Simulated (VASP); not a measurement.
# Ta (Im-3m) in VASP: relaxation of cell and atoms with PBEsol

Aim: the relaxation of cell and atoms of Ta with PBEsol.

Program: VASP 6.6.1. These are calculated values, not measurements. Logs are shortened: lines on timing, memory, paths and dates and some standing lists are left out, and cuts for length are marked.

## Step 1: The cell of the first run

It takes space group Im-3m (No. 229, cubic). The conventional cell has a = 3.280 Å, b = 3.280 Å, c = 3.280 Å, α = 90.00°, β = 90.00°, γ = 90.00°. Within 3.7 Å of Ta (site symmetry m-3m) lie 14 Ta at 2.84 to 3.28 Å.

## Step 2: Relaxation of cell and atoms, PBEsol

INCAR

```
SYSTEM = Ta
ALGO = Normal
EDIFF = 1E-7
EDIFFG = -0.002
ENCUT = 500
GGA = PS
GGA_COMPAT = .False.
IBRION = 2
ISIF = 3
ISMEAR = 0
LASPH = .True.
LCHARG = .False.
LREAL = .False.
LWAVE = .False.
NELM = 120
NELMIN = 4
NSW = 100
PREC = Accurate
SIGMA = 0.1
```

KPOINTS

```
k-points
0
Gamma
  18 18 18
  0 0 0
```

POSCAR

```
Ta
1.0
   -1.6400000000      1.6400000000      1.6400000000
    1.6400000000     -1.6400000000      1.6400000000
    1.6400000000      1.6400000000     -1.6400000000
Ta
1
Direct
    0.0000000000      0.0000000000      0.0000000000
```

Potentials or basis: VASP PAW PBE potentials, release 64 (Ta_pv).

On the command line:

```bash
$ cat potpaw_PBE.64/Ta_pv/POTCAR > POTCAR
$ mpirun -np 1 vasp_std > vasp.out
```

OUTCAR:

```text
SYSTEM = Ta
   EDIFF = 1E-7
   EDIFFG = -0.002
   ENCUT = 500
   GGA = PS
   IBRION = 2
   ISIF = 3
   ISMEAR = 0
   LASPH = .True.
   LREAL = .False.
   NELM = 120
   NELMIN = 4
   NSW = 100
   PREC = Accurate

 ion  position               nearest neighbor table
   1  0.000  0.000  0.000-

  LATTYP: Found a body centered cubic cell.
 ALAT       =     3.2800000000

  Lattice vectors:

 A1 = (  -1.6400000000,   1.6400000000,   1.6400000000)
 A2 = (   1.6400000000,  -1.6400000000,   1.6400000000)
 A3 = (   1.6400000000,   1.6400000000,  -1.6400000000)

Analysis of symmetry for initial positions (statically):
=====================================================================
 Subroutine PRICEL returns:
 Original cell was already a primitive cell.

 Routine SETGRP: Setting up the symmetry group for a
 body centered cubic supercell.

 Subroutine GETGRP returns: Found 48 space group operations
 (whereof 48 operations were pure point group operations)
 out of a pool of 48 trial point group operations.

The static configuration has the point symmetry O_h .

Analysis of symmetry for dynamics (positions and initial velocities):
=====================================================================
 Subroutine PRICEL returns:
 Original cell was already a primitive cell.

 Routine SETGRP: Setting up the symmetry group for a
 body centered cubic supercell.

 Subroutine GETGRP returns: Found 48 space group operations
 (whereof 48 operations were pure point group operations)
 out of a pool of 48 trial point group operations.

The dynamic configuration has the point symmetry O_h .

 Subroutine INISYM returns: Found 48 space group operations
 (whereof 48 operations are pure point group operations),
 and found     1 'primitive' translations

----------------------------------------------------------------------------------------

                                     Primitive cell

  volume of cell :      17.6438

  direct lattice vectors                    reciprocal lattice vectors
    -1.640000000  1.640000000  1.640000000     0.000000000  0.304878049  0.304878049
     1.640000000 -1.640000000  1.640000000     0.304878049  0.000000000  0.304878049
     1.640000000  1.640000000 -1.640000000     0.304878049  0.304878049  0.000000000

  length of vectors
     2.840563324  2.840563324  2.840563324     0.431162671  0.431162671  0.431162671

  position of ions in fractional coordinates (direct lattice)
     0.000000000  0.000000000  0.000000000

  ion indices of the primitive-cell ions
   primitive index   ion index
                 1           1

----------------------------------------------------------------------------------------

 KPOINTS: k-points

Automatic generation of k-mesh.
 Grid dimensions read from file:
 generate k-points for:   18   18   18

 Generating k-lattice:

  Cartesian coordinates                     Fractional coordinates (reciprocal lattice)
     0.000000000  0.016937669  0.016937669     0.055555556  0.000000000  0.000000000
     0.016937669  0.000000000  0.016937669     0.000000000  0.055555556  0.000000000
     0.016937669  0.016937669  0.000000000     0.000000000  0.000000000  0.055555556

  Length of vectors
     0.023953482  0.023953482  0.023953482

  Shift w.r.t. Gamma in fractional coordinates (k-lattice)
     0.000000000  0.000000000  0.000000000

 Subroutine IBZKPT returns following result:
 ===========================================

 Found    195 irreducible k-points:

 Following reciprocal coordinates:
            Coordinates               Weight
  0.000000  0.000000  0.000000      1.000000
  0.055556  0.000000  0.000000     12.000000
  0.111111  0.000000  0.000000     12.000000
  0.166667  0.000000  0.000000     12.000000
  0.222222  0.000000  0.000000     12.000000
  0.277778  0.000000  0.000000     12.000000
[... 16 lines left out ...]
  0.333333  0.111111  0.000000     48.000000
  0.388889  0.111111 -0.000000     48.000000
 [... further k-points ...]
   k-points           NKPTS =    195   k-points in BZ     NKDIM =    195   number of bands    NBANDS=      9
   number of dos      NEDOS =    301   number of ions     NIONS =      1
   total plane-waves  NPLWV =  13824
   dimension x,y,z NGX =    24 NGY =   24 NGZ =   24
   dimension x,y,z NGXF=    48 NGYF=   48 NGZF=   48
   ions per type =               1
   NGX,Y,Z   is equivalent  to a cutoff of  14.05, 14.05, 14.05 a.u.
   NGXF,Y,Z  is equivalent  to a cutoff of  28.09, 28.09, 28.09 a.u.
 SYSTEM =  Ta
   PREC   = accura    normal or accurate (medium, high low for compatibility)
   ISTART =      0    job   : 0-new  1-cont  2-samecut
   ICHARG =      2    charge: 1-file 2-atom 10-const
   ISPIN  =      1    spin polarized calculation?
   LNONCOLLINEAR =      F non collinear calculations
   LSORBIT =      F    spin-orbit coupling
   LASPH  =      T    aspherical Exc in radial PAW
   ENCUT  =  500.0 eV  36.75 Ry    6.06 a.u.   5.18  5.18  5.18*2*pi/ulx,y,z
   NELM   =    120;   NELMIN=  4; NELMDL= -5     # of ELM steps
   EDIFF  = 0.1E-06   stopping-criterion for ELM
   LREAL  =      F    real-space projection
   EDIFFG = -.2E-02   stopping-criterion for IOM
   NSW    =    100    number of steps for IOM
   IBRION =      2    ionic relax: 0-MD 1-quasi-New 2-CG
   NFREE  =      1    steps in history (QN), initial steepest desc. (CG)
   ISIF   =      3    stress and relaxation
   ISYM   =      2    0-nonsym 1-usesym 2-fastsym
   POTIM  = 0.5000    time-step for ionic-motion
   TEBEG  =    0.0;   TEEND  =   0.0 temperature during run
   PSTRESS=    0.0 pullay stress
   NELECT =      11.0000    total number of electrons
   NUPDOWN=      -1.0000    fix difference up-down
   EMIN   =  10.00;   EMAX   =-10.00  energy-range for DOS
   EFERMI =   0.00;   METHOD = LEGACY
   ISMEAR =     0;   SIGMA  =   0.10  broadening in eV -4-tet -1-fermi 0-gaus
   EFERMI_NEDOS =   21; number of points for ismear=-14 and -15
   IALGO  =     38    algorithm
   IMIX   =      4    mixing-type and parameters
     AMIX     =   0.40;   BMIX     =  1.00
     AMIX_MAG =   1.60;   BMIX_MAG =  1.00
  volume/ion in A,a.u.               =      17.64       119.07
  Fermi-wavevector in a.u.,A,eV,Ry     =   1.398541  2.642859 26.611867  1.955917
  Thomas-Fermi vector in A             =   2.521689
   LORBIT       =      0    0 simple, 1 ext, 2 COOP (PROOUT), +10 PAW based schemes
   GGA     = PS    functional components
   LHFCALC =     F    Hartree Fock is set to
   AEXX    =    0.0000 exact exchange contribution
   IVDW    =     0    specifies the selected vdW correction
   LEPSILON=     F    determine dielectric tensor
   LRPA    =     F    only Hartree local field effects (RPA)
 conjugate gradient relaxation of ions
 non-spin polarized calculation
 Gauss-broadening in eV      SIGMA  =   0.10
  energy-cutoff  :      500.00
  volume of cell :       17.64
 maximum number of plane-waves:       468
 NGX is ok and might be reduce to    24

--------------------------------------- Ionic step        1  -------------------------------------------

 number of electron      11.0000002 magnetization

 Free energy of the ion-electron system (eV)
  ---------------------------------------------------
  ext. energy  EPLUGINS =         0.00000000
  ---------------------------------------------------
  free energy    TOTEN  =       -12.55527412 eV

  energy without entropy =      -12.54933360  energy(sigma->0) =      -12.55230386

------------------------ aborting loop because EDIFF is reached ----------------------------------------

  FORCE on cell =-STRESS in cart. coord.  units (eV):
  Direction    XX          YY          ZZ          XY          YZ          ZX
  --------------------------------------------------------------------------------------
  -------------------------------------------------------------------------------------
  Total        0.0299413      0.0299413      0.0299413      0.0000000     -0.0000000     -0.0000000
  in kB        2.7188751      2.7188751      2.7188751      0.0000000     -0.0000000     -0.0000000
  external PRESSURE =       2.7188751 kB  Pullay stress =       0.0000000 kB

 VOLUME and BASIS-vectors are now :
 -----------------------------------------------------------------------------
  energy-cutoff  :      500.00
  volume of cell :       17.64
      direct lattice vectors                 reciprocal lattice vectors
    -1.640000000  1.640000000  1.640000000     0.000000000  0.304878049  0.304878049
     1.640000000 -1.640000000  1.640000000     0.304878049  0.000000000  0.304878049
     1.640000000  1.640000000 -1.640000000     0.304878049  0.304878049  0.000000000
[... 36 lines left out ...]
 POSITION                                       TOTAL-FORCE (eV/Angst)
 -----------------------------------------------------------------------------------
     -1.64237      1.64237      1.64237        -0.000000     -0.000000      0.000000
 -----------------------------------------------------------------------------------
    total drift:                               -0.000000     -0.000000      0.000000

  FREE ENERGIE OF THE ION-ELECTRON SYSTEM (eV)
  ---------------------------------------------------
  free  energy   TOTEN  =       -12.5551874788 eV

  energy  without entropy=      -12.5492084941  energy(sigma->0) =      -12.55219799

--------------------------------------- Ionic step        3  -------------------------------------------

 number of electron      11.0000002 magnetization

 Free energy of the ion-electron system (eV)
  ---------------------------------------------------
  ext. energy  EPLUGINS =         0.00000000
  ---------------------------------------------------
  free energy    TOTEN  =       -12.55529315 eV

  energy without entropy =      -12.54934066  energy(sigma->0) =      -12.55231690

 E-fermi :   5.4862     XC(G=0): -12.8274

 val. band max:        5.4859342269   @ k =  -0.2778   0.3889   0.1111
 cond. band min:       5.4898825696   @ k =  -0.1667   0.2222   0.0556
 fundamental gap:      0.0039483427
 Fermi energy:         5.4862141728

 k-point     1 :       0.0000    0.0000    0.0000
  band No.  band energies     occupation
      1     -27.4679      2.00000
      2     -27.4679      2.00000
      3     -27.4679      2.00000
      4      -2.5261      2.00000
      5       6.1986      0.00000
      6       6.1986      0.00000
      7       6.1986      0.00000
      8       9.5378      0.00000
      9       9.5378      0.00000

 k-point     2 :       0.0556    0.0000    0.0000
  band No.  band energies     occupation
      1     -27.5095      2.00000
      2     -27.4806      2.00000
      3     -27.4681      2.00000
      4      -2.3838      2.00000
      5       6.1055      0.00000
      6       6.1728      0.00000
      7       6.3377      0.00000
      8       9.3833      0.00000
      9       9.5376      0.00000
[... 253 lines left out ...]
 k-point    24 :       0.3889    0.1111   -0.0000
  band No.  band energies     occupation
      1     -28.6482      2.00000
      2     -27.9077      2.00000
      3     -27.5318      2.00000
      4       1.4093      2.00000
      5       3.9945      2.00000
      6       6.2034      0.00000
      7       9.2947      0.00000
      8      10.6284      0.00000
      9      13.5753      0.00000

 [... further k-points ...]

------------------------ aborting loop because EDIFF is reached ----------------------------------------

  FORCE on cell =-STRESS in cart. coord.  units (eV):
  Direction    XX          YY          ZZ          XY          YZ          ZX
  --------------------------------------------------------------------------------------
  -------------------------------------------------------------------------------------
  Total        0.0005923      0.0005923      0.0005923      0.0000000      0.0000000      0.0000000
  in kB        0.0537149      0.0537149      0.0537149      0.0000000      0.0000000      0.0000000
  external PRESSURE =       0.0537149 kB  Pullay stress =       0.0000000 kB

 VOLUME and BASIS-vectors are now :
 -----------------------------------------------------------------------------
  energy-cutoff  :      500.00
  volume of cell :       17.67
      direct lattice vectors                 reciprocal lattice vectors
    -1.640703354  1.640703354  1.640703354     0.000000000  0.304747350  0.304747350
     1.640703354 -1.640703354  1.640703354     0.304747350  0.000000000  0.304747350
     1.640703354  1.640703354 -1.640703354     0.304747350  0.304747350  0.000000000

 POSITION                                       TOTAL-FORCE (eV/Angst)
 -----------------------------------------------------------------------------------
      0.00000     -0.00000      0.00000         0.000000      0.000000     -0.000000
 -----------------------------------------------------------------------------------
    total drift:                               -0.000000     -0.000000      0.000000

  FREE ENERGIE OF THE ION-ELECTRON SYSTEM (eV)
  ---------------------------------------------------
  free  energy   TOTEN  =       -12.5552931518 eV

  energy  without entropy=      -12.5493406559  energy(sigma->0) =      -12.55231690

 reached required accuracy - stopping structural energy minimisation
```

Run time: 57 s. Hardware: 1 thread of Intel Xeon (Emerald Rapids), shared host; peak memory 0.16 GiB.

What came out:

* Free energy: -12.5553 eV
* Relaxed volume: 17.67 Å³/atom
* Relaxed cell: a = 2.842 Å, b = 2.842 Å, c = 2.842 Å, α = 109.47°, β = 109.47°, γ = 109.47°
* Space group after relaxing (to 0.1 Å): Im-3m (No. 229)
* Energy gained by relaxing: 0.0 meV/atom
* Ionic steps: 3
* Pressure after relaxing: 0.0 GPa
* Band gap on the k mesh: zero (an odd number of electrons rules out a gap without spin polarisation)

Final structure:
```xyz
1
Lattice="-1.6407 1.6407 1.6407 1.6407 -1.6407 1.6407 1.6407 1.6407 -1.6407" Properties=species:S:1:pos:R:3 pbc="T T T"
Ta    0.0000    0.0000    0.0000
```

Levels at points of the mesh, in eV from the Fermi level:
```tsv
k point	band 2	band 3	band 4	band 5	band 6	band 7	band 8	band 9
(0.00, 0.00, 0.00)	-32.95	-32.95	-8.01	0.71	0.71	0.71	4.05	4.05
(0.50, 0.00, 0.00)	-33.36	-32.96	-4.49	-1.62	1.69	3.94	5.00	7.99
(0.50, 0.50, 0.50)	-33.83	-33.83	-3.94	-3.94	7.00	7.00	7.00	8.83
```

Caveat: the PAW data sets were made with another functional, which shifts forces and pressure a little; spin-orbit coupling is left out, which moves the levels of the heavy elements.
